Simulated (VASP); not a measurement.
# Mn (Fm-3m) in VASP: relaxation of cell and atoms with PBE

Aim: the relaxation of cell and atoms of Mn with PBE.

All numbers are computed with VASP 6.6.1; they aren't measurements. Logs are shortened: lines on timing, memory, paths and dates and some standing lists are left out, and cuts for length are marked.

## 1. The cell of the first run

The structure is cubic, space group Fm-3m (No. 225). The conventional cell has a = 3.501 Å, b = 3.501 Å, c = 3.501 Å, α = 90.00°, β = 90.00°, γ = 90.00°. Within 3.3 Å of Mn (site symmetry m-3m) lie 12 Mn at 2.48 Å.

This isn't the form of Mn at room conditions, which is a 58-atom cubic cell.

## 2. Relaxation of cell and atoms, PBE

The input, INCAR:

```
ALGO = Normal ; EDIFF = 1E-6
EDIFFG = -0.01 ; ENCUT = 600
GGA = PE ; IBRION = 2
ISIF = 3 ; ISMEAR = 0
LASPH = True ; LCHARG = False
LREAL = False ; LWAVE = False
NELM = 60 ; NSW = 80
PREC = Accurate ; SIGMA = 0.1
```

The input, KPOINTS:

```
k-points
0
Gamma
  20 20 20
```

The input, POSCAR:

```
Mn
1.0
    0.0000000000      1.7503523121      1.7503523121
    1.7503523121      0.0000000000      1.7503523121
    1.7503523121      1.7503523121      0.0000000000
Mn
1
Direct
    0.0000000000      0.0000000000      0.0000000000
```

Potentials or basis: VASP PAW PBE potentials, release 64 (Mn_pv).

Started as:

```bash
> cat potpaw_PBE.64/Mn_pv/POTCAR > POTCAR
> mpirun -np 1 vasp_std > vasp.out
```

OUTCAR:

```text
EDIFF = 1E-6
   EDIFFG = -0.01
   ENCUT = 600
   GGA = PE
   IBRION = 2
   ISIF = 3
   ISMEAR = 0
   LASPH = True
   LREAL = False
   NELM = 60
   NSW = 80
   PREC = Accurate

 ion  position               nearest neighbor table
   1  0.000  0.000  0.000-

  LATTYP: Found a face centered cubic cell.
 ALAT       =     3.5007046242

  Lattice vectors:

 A1 = (   0.0000000000,   1.7503523121,   1.7503523121)
 A2 = (   1.7503523121,   0.0000000000,   1.7503523121)
 A3 = (   1.7503523121,   1.7503523121,   0.0000000000)

Analysis of symmetry for initial positions (statically):
=====================================================================
 Subroutine PRICEL returns:
 Original cell was already a primitive cell.

 Routine SETGRP: Setting up the symmetry group for a
 face centered cubic supercell.

 Subroutine GETGRP returns: Found 48 space group operations
 (whereof 48 operations were pure point group operations)
 out of a pool of 48 trial point group operations.

The static configuration has the point symmetry O_h .

Analysis of symmetry for dynamics (positions and initial velocities):
=====================================================================
 Subroutine PRICEL returns:
 Original cell was already a primitive cell.

 Routine SETGRP: Setting up the symmetry group for a
 face centered cubic supercell.

 Subroutine GETGRP returns: Found 48 space group operations
 (whereof 48 operations were pure point group operations)
 out of a pool of 48 trial point group operations.

The dynamic configuration has the point symmetry O_h .

 Subroutine INISYM returns: Found 48 space group operations
 (whereof 48 operations are pure point group operations),
 and found     1 'primitive' translations

----------------------------------------------------------------------------------------

                                     Primitive cell

  volume of cell :      10.7252

  direct lattice vectors                    reciprocal lattice vectors
     0.000000000  1.750352312  1.750352312    -0.285656777  0.285656777  0.285656777
     1.750352312  0.000000000  1.750352312     0.285656777 -0.285656777  0.285656777
     1.750352312  1.750352312  0.000000000     0.285656777  0.285656777 -0.285656777

  length of vectors
     2.475371979  2.475371979  2.475371979     0.494772051  0.494772051  0.494772051

  position of ions in fractional coordinates (direct lattice)
     0.000000000  0.000000000  0.000000000

  ion indices of the primitive-cell ions
   primitive index   ion index
                 1           1

----------------------------------------------------------------------------------------

 KPOINTS: k-points

Automatic generation of k-mesh.
 Grid dimensions read from file:
 generate k-points for:   20   20   20

 Generating k-lattice:

  Cartesian coordinates                     Fractional coordinates (reciprocal lattice)
    -0.014282839  0.014282839  0.014282839     0.050000000  0.000000000  0.000000000
     0.014282839 -0.014282839  0.014282839     0.000000000  0.050000000  0.000000000
     0.014282839  0.014282839 -0.014282839     0.000000000  0.000000000  0.050000000

  Length of vectors
     0.024738603  0.024738603  0.024738603

  Shift w.r.t. Gamma in fractional coordinates (k-lattice)
     0.000000000  0.000000000  0.000000000

 Subroutine IBZKPT returns following result:
 ===========================================

 Found    256 irreducible k-points:

 Following reciprocal coordinates:
            Coordinates               Weight
  0.000000  0.000000  0.000000      1.000000
  0.050000  0.000000  0.000000      8.000000
  0.100000  0.000000  0.000000      8.000000
  0.150000  0.000000  0.000000      8.000000
  0.200000  0.000000  0.000000      8.000000
  0.250000  0.000000  0.000000      8.000000
[... 16 lines left out ...]
 -0.400000  0.050000  0.000000     24.000000
 -0.350000  0.050000  0.000000     24.000000
 [... further k-points ...]
   k-points           NKPTS =    256   k-points in BZ     NKDIM =    256   number of bands    NBANDS=     10
   number of dos      NEDOS =    301   number of ions     NIONS =      1
   total plane-waves  NPLWV =   8000
   dimension x,y,z NGX =    20 NGY =   20 NGZ =   20
   dimension x,y,z NGXF=    40 NGYF=   40 NGZF=   40
   ions per type =               1
   NGX,Y,Z   is equivalent  to a cutoff of  13.43, 13.43, 13.43 a.u.
   NGXF,Y,Z  is equivalent  to a cutoff of  26.86, 26.86, 26.86 a.u.
 SYSTEM =  unknown system
   PREC   = accura    normal or accurate (medium, high low for compatibility)
   ISTART =      0    job   : 0-new  1-cont  2-samecut
   ICHARG =      2    charge: 1-file 2-atom 10-const
   ISPIN  =      1    spin polarized calculation?
   LNONCOLLINEAR =      F non collinear calculations
   LSORBIT =      F    spin-orbit coupling
   LASPH  =      T    aspherical Exc in radial PAW
   ENCUT  =  600.0 eV  44.10 Ry    6.64 a.u.   4.94  4.94  4.94*2*pi/ulx,y,z
   NELM   =     60;   NELMIN=  2; NELMDL= -5     # of ELM steps
   EDIFF  = 0.1E-05   stopping-criterion for ELM
   LREAL  =      F    real-space projection
   EDIFFG = -.1E-01   stopping-criterion for IOM
   NSW    =     80    number of steps for IOM
   IBRION =      2    ionic relax: 0-MD 1-quasi-New 2-CG
   NFREE  =      1    steps in history (QN), initial steepest desc. (CG)
   ISIF   =      3    stress and relaxation
   ISYM   =      2    0-nonsym 1-usesym 2-fastsym
   POTIM  = 0.5000    time-step for ionic-motion
   TEBEG  =    0.0;   TEEND  =   0.0 temperature during run
   PSTRESS=    0.0 pullay stress
   NELECT =      13.0000    total number of electrons
   NUPDOWN=      -1.0000    fix difference up-down
   EMIN   =  10.00;   EMAX   =-10.00  energy-range for DOS
   EFERMI =   0.00;   METHOD = LEGACY
   ISMEAR =     0;   SIGMA  =   0.10  broadening in eV -4-tet -1-fermi 0-gaus
   EFERMI_NEDOS =   21; number of points for ismear=-14 and -15
   IALGO  =     38    algorithm
   IMIX   =      4    mixing-type and parameters
     AMIX     =   0.40;   BMIX     =  1.00
     AMIX_MAG =   1.60;   BMIX_MAG =  1.00
  volume/ion in A,a.u.               =      10.73        72.38
  Fermi-wavevector in a.u.,A,eV,Ry     =   1.745503  3.298521 41.453945  3.046779
  Thomas-Fermi vector in A             =   2.817177
   LORBIT       =      0    0 simple, 1 ext, 2 COOP (PROOUT), +10 PAW based schemes
   GGA     = PE    functional components
   LHFCALC =     F    Hartree Fock is set to
   AEXX    =    0.0000 exact exchange contribution
   IVDW    =     0    specifies the selected vdW correction
   LEPSILON=     F    determine dielectric tensor
   LRPA    =     F    only Hartree local field effects (RPA)
 conjugate gradient relaxation of ions
 non-spin polarized calculation
 Gauss-broadening in eV      SIGMA  =   0.10
  energy-cutoff  :      600.00
  volume of cell :       10.73
 maximum number of plane-waves:       369
   NGX =  9   NGY =  9   NGZ =  9

--------------------------------------- Ionic step        1  -------------------------------------------

 number of electron      12.9999995 magnetization

 Free energy of the ion-electron system (eV)
  ---------------------------------------------------
  ext. energy  EPLUGINS =         0.00000000
  ---------------------------------------------------
  free energy    TOTEN  =        -8.91935954 eV

  energy without entropy =       -8.91175737  energy(sigma->0) =       -8.91555845

------------------------ aborting loop because EDIFF is reached ----------------------------------------

  FORCE on cell =-STRESS in cart. coord.  units (eV):
  Direction    XX          YY          ZZ          XY          YZ          ZX
  --------------------------------------------------------------------------------------
  -------------------------------------------------------------------------------------
  Total        0.0195094      0.0195094      0.0195094      0.0000000      0.0000000      0.0000000
  in kB        2.9143897      2.9143897      2.9143897      0.0000000      0.0000000      0.0000000
  external PRESSURE =       2.9143897 kB  Pullay stress =       0.0000000 kB
[... 55 lines left out ...]
  energy  without entropy=       -8.9117058308  energy(sigma->0) =       -8.91551971

--------------------------------------- Ionic step        3  -------------------------------------------

 number of electron      12.9999995 magnetization

 Free energy of the ion-electron system (eV)
  ---------------------------------------------------
  ext. energy  EPLUGINS =         0.00000000
  ---------------------------------------------------
  free energy    TOTEN  =        -8.91936812 eV

  energy without entropy =       -8.91175907  energy(sigma->0) =       -8.91556359

 E-fermi :  10.5227     XC(G=0): -14.0292

 val. band max:       10.5202396581   @ k =  -0.3000   0.3000   0.0500
 cond. band min:      10.5253633024   @ k =   0.2000   0.1500   0.0500
 fundamental gap:      0.0051236443
 Fermi energy:        10.5226978181

 k-point     1 :       0.0000    0.0000    0.0000
  band No.  band energies     occupation
      1     -37.1398      2.00000
      2     -37.1398      2.00000
      3     -37.1398      2.00000
      4       2.2030      2.00000
      5       9.3662      2.00000
      6       9.3662      2.00000
      7       9.3662      2.00000
      8      11.0559      0.00000
      9      11.0559      0.00000
     10      31.9195      0.00000
[... 287 lines left out ...]
 k-point    24 :      -0.3500    0.0500    0.0000
  band No.  band energies     occupation
      1     -37.7742      2.00000
      2     -37.2434      2.00000
      3     -37.2184      2.00000
      4       5.8093      2.00000
      5       9.3353      2.00000
      6       9.4340      2.00000
      7       9.4509      2.00000
      8      11.6714      0.00000
      9      12.1483      0.00000
     10      22.3993      0.00000

 [... further k-points ...]

------------------------ aborting loop because EDIFF is reached ----------------------------------------

  FORCE on cell =-STRESS in cart. coord.  units (eV):
  Direction    XX          YY          ZZ          XY          YZ          ZX
  --------------------------------------------------------------------------------------
  -------------------------------------------------------------------------------------
  Total       -0.0011383     -0.0011383     -0.0011383     -0.0000000      0.0000000     -0.0000000
  in kB       -0.1699106     -0.1699106     -0.1699106     -0.0000000      0.0000000     -0.0000000
  external PRESSURE =      -0.1699106 kB  Pullay stress =       0.0000000 kB
[... 16 lines left out ...]
  FREE ENERGIE OF THE ION-ELECTRON SYSTEM (eV)
  ---------------------------------------------------
  free  energy   TOTEN  =        -8.9193681237 eV

  energy  without entropy=       -8.9117590661  energy(sigma->0) =       -8.91556359

 reached required accuracy - stopping structural energy minimisation
```

It took 30 s on 1 thread of AMD EPYC 9R45 (Zen 5), shared host; peak memory 0.12 GiB.

What came out:

```yaml
Free_energy: -8.9194 eV
Relaxed_volume: 10.73 Å³/atom
Relaxed_cell: a = 2.476 Å, b = 2.476 Å, c = 2.476 Å, α = 60.00°, β = 60.00°, γ = 60.00°
Space_group_after_relaxing_to_0.1_Å: Fm-3m (No. 225)
Energy_gained_by_relaxing: 0.0 meV/atom
Ionic_steps: 3
Pressure_after_relaxing: 0.0 GPa
Band_gap_on_the_k_mesh: zero (an odd number of electrons rules out a gap without spin polarisation)
```

Final structure:
```
Mn
1.0
     0.00000    1.75080    1.75080
     1.75080    0.00000    1.75080
     1.75080    1.75080    0.00000
Mn
1
Direct
  0.00000 0.00000 0.00000
```

Caveat: the run has no spin polarisation. Spin polarisation is off, so any magnetic state and its effect on volume and gap are missing.
